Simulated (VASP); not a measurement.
GaP, 2 atoms in the cell. Symmetry: F-43m, No. 216, cubic system. Conventional cell: a = 5.391 Å, b = 5.391 Å, c = 5.391 Å, α = 90.00°, β = 90.00°, γ = 90.00°. Ga (site symmetry -43m) has 4 P at 2.33 Å within 3.1 Å. P (site symmetry -43m) has 4 Ga at 2.33 Å within 3.1 Å. 

* Program: VASP 6.6.1
* Task: relaxation of cell and atoms
* Functional: LDA
* Potentials or basis: VASP PAW LDA potentials, release 64 (Ga_d, P)
* Cutoff: 500 eV
* k mesh: 8 × 8 × 8
* Occupations: gaussian, width 0.01 eV
* Spin: no spin polarisation
* Target pressure: 9 GPa
* Dipole correction: no
* Further INCAR settings: ALGO = Normal; EDIFF = 1e-07; IBRION = 2; EDIFFG = -0.001; NSW = 80; ISIF = 3

Potentials or basis: VASP PAW LDA potentials, release 64 (Ga_d, P).

Run with:

```bash
$ cat potpaw_LDA.64/Ga_d/POTCAR potpaw_LDA.64/P/POTCAR > POTCAR
$ mpirun -np 1 vasp_std > vasp.out
```

Hardware: 1 thread of Intel Xeon 8481C, on a shared host.

Task: Estimate the wall time of this run.

Result: It took 110 s on 1 thread of Intel Xeon 8481C (shared host), peak memory 0.15 GiB. Counts: scf iterations 50, k points 29, ion steps 6.
